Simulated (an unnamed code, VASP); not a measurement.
**TaN in VASP and in the unnamed code**

Contents of INCAR:

```
ALGO = Normal ; EDIFF = 1E-7
EDIFFG = -0.04 ; ENCUT = 600
GGA = PE ; IBRION = 2
ISIF = 3 ; ISMEAR = 0
LASPH = T ; LCHARG = F
LREAL = F ; LWAVE = F
NELM = 60 ; NSW = 90
PREC = Accurate ; SIGMA = 0.1
```

KPOINTS

```
k-points
0
Gamma
  6 6 4
```

Contents of POSCAR:

```
TaN
1.0
    3.0500011100      0.0000000000      0.0000000000
   -1.5250005600      2.6413784500      0.0000000000
    0.0000000000      0.0000000000      4.9400000600
Ta N
2 2
Direct
    0.3333333300      0.6666666700      0.0000000000
    0.6666666700      0.3333333300      0.5000000000
    0.3333333300      0.6666666700      0.3849999900
    0.6666666700      0.3333333300      0.8849999900
```

Input for the unnamed code:

```yaml
crystal:
  lattice:
    - [3.05000111, 0.0, 0.0]
    - [-1.52500056, 2.64137845, 0.0]
    - [0.0, 0.0, 4.94000006]
  atoms:
    - { symbol: Ta, position: [0.33333333, 0.66666667, 0.0] }
    - { symbol: Ta, position: [0.66666667, 0.33333333, 0.5] }
    - { symbol: "N", position: [0.33333333, 0.66666667, 0.38499999] }
    - { symbol: "N", position: [0.66666667, 0.33333333, 0.88499999] }
basis:
  ecutwfc: 420
kpoints:
  mp_grid: { grid: [6, 6, 4] }
hamiltonian:
  xc: pbe
scf:
  occupations: { method: gaussian, width: 0.1 }
  lower_state_search: "off"
output:
  forces: true
  stress: true
  eigenvalues: true
relax:
  adjacent_minimum: "off"
  f_tol: 0.04
  max_steps: 70
  cell: { stress_tol: 0.4 }
```

Alike in both runs: task relaxation of cell and atoms; functional PBE; k mesh 6 × 6 × 4; occupations gaussian, width 0.1 eV; no spin polarisation.

```csv
,VASP,unnamed code
version,VASP 6.6.1,unnamed code
potentials or method,"VASP PAW PBE potentials, release 64 (Ta_pv, N), cutoff 600 eV","scalar-relativistic, plane waves, PAW"
valence electrons in the cell,32,36
```

|  | VASP | unnamed code | unnamed code less VASP |
| --- | --- | --- | --- |
| gap on the k mesh at the Fermi level, each at its own relaxed structure (eV) | none | none | - |
| relaxed volume (Å³/atom) | 13.14 | 13.12 | -0.016 |
| relaxed cell length with the largest relative difference (Å) | 6.092 | 6.103 | +0.0112 |

A gap of «none» marks a metal or a gap that the smearing closes. VASP's potentials hold 32 valence electrons a cell and the unnamed code's 36, so a difference there can come from the potentials and not from the codes.

The k mesh is coarse, so the values compare programs but aren't converged. Neither program's run includes spin-orbit coupling. Noted on VASP's run: the volume moved by over 15 %.

Time and hardware:

|  | VASP | unnamed code |
| --- | --- | --- |
| wall time | not given | 33 s |
| run on | 1 core | 1 thread |
| processor | AMD EPYC 7R13 | Arm Neoverse V1 |
| launch command | `mpirun -np 1 vasp_std > vasp.out` | `dft run input.yaml --threads 1 --pin off --max-ram 2560MiB --backend cpu --events-out ev --progress --plain --runs-dir out` |

Each run was timed once on a host shared with other jobs, which can slow it. The unnamed code's time covers its whole relaxation, of 13 steps. The unnamed code was a development build. These times show the scale of the cost.
